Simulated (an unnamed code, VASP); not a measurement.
# V3I: VASP beside the unnamed code

INCAR

```
SYSTEM = V3I
ALGO = Normal
EDIFF = 1E-6
EDIFFG = -0.04
ENCUT = 600
GGA = PE
IBRION = 2
ISIF = 3
ISMEAR = 0
ISPIN = 2
LASPH = .True.
LCHARG = .False.
LMAXMIX = 4
LORBIT = 11
LREAL = .False.
LWAVE = .False.
MAGMOM = 0.12 0.12 0.12 0
NELM = 150
NSW = 90
PREC = Accurate
SIGMA = 0.1
```

KPOINTS

```
k-points
0
Gamma
  4 4 4
  0 0 0
```

File POSCAR:

```
V3I
1.0
    4.2973687295      0.0000000000      0.0000000000
    0.0000000000      4.2973687295      0.0000000000
    0.0000000000      0.0000000000      4.2973687295
V I
3 1
Direct
    0.0000000000      0.5000000000      0.5000000000
    0.5000000000      0.0000000000      0.5000000000
    0.5000000000      0.5000000000      0.0000000000
    0.0000000000      0.0000000000      0.0000000000
```

Input for the unnamed code:

```yaml
crystal:
  lattice:
    - [4.2973687295, 0.0, 0.0]
    - [0.0, 4.2973687295, 0.0]
    - [0.0, 0.0, 4.2973687295]
  atoms:
    - { symbol: V, position: [0.0, 0.5, 0.5], spin: 0.12 }
    - { symbol: V, position: [0.5, 0.0, 0.5], spin: 0.12 }
    - { symbol: V, position: [0.5, 0.5, 0.0], spin: 0.12 }
    - { symbol: I, position: [0.0, 0.0, 0.0] }
basis:
  ecutwfc: 420
kpoints:
  mp_grid: { grid: [4, 4, 4] }
hamiltonian:
  xc: pbe
scf:
  occupations: { method: gaussian, width: 0.1 }
  lower_state_search: "off"
output:
  forces: true
  stress: true
  eigenvalues: true
  populations: true
magnetization:
  spin_polarized: true
relax:
  adjacent_minimum: "off"
  f_tol: 0.04
  max_steps: 70
  cell: { stress_tol: 0.4 }
```

Alike in both runs: task relaxation of cell and atoms; functional PBE; k mesh 4 × 4 × 4; occupations gaussian, width 0.1 eV; collinear spin.

|  | VASP | unnamed code |
| --- | --- | --- |
| version | VASP 6.6.1 | unnamed code |
| potentials or method | VASP PAW PBE potentials, release 64 (V_sv, I), cutoff 600 eV | scalar-relativistic, plane waves, PAW |
| valence electrons in the cell | 46 | 56 |

The unnamed code gave:

* gap on the k mesh at the Fermi level, each at its own relaxed structure (eV): none
* net moment per atom (μB): 0.00
* relaxed volume (Å³/atom): 15.31
* relaxed length of the cell vector where the two differ most in proportion (Å): 3.942

Problem. Which values does VASP return?

Solution. gap on the k mesh at the Fermi level, each at its own relaxed structure (eV): none; net moment per atom (μB): 0.00; relaxed volume (Å³/atom): 15.28; relaxed length of the cell vector where the two differ most in proportion (Å): 3.939.

A gap of «none» marks a metal or a gap that the smearing closes. VASP's potentials hold 46 valence electrons a cell and the unnamed code's 56, so a difference there can come from the potentials and not from the codes. The unnamed code's warnings: seeded moment not kept.

The k mesh is coarse, so the values compare programs but aren't converged. Spin-orbit coupling is off throughout. Noted on VASP's run: the volume moved by over 15 %.

Cost of the runs:

|  | VASP | unnamed code |
| --- | --- | --- |
| wall time | not given | 32 s |
| run on | 1 core | 1 thread |
| processor | AMD EPYC 9R45 (Zen 5) | Arm Neoverse V2 |
| launch command | `mpirun -np 1 vasp_std > vasp.out` | `dft run input.yaml --threads 1 --pin off --max-ram 2560MiB --backend cpu --events-out ev --progress --plain --runs-dir out` |

Each run was timed once on a shared host, so it is rough. The unnamed code's time covers its whole relaxation, of 6 steps. The unnamed code was a development build.
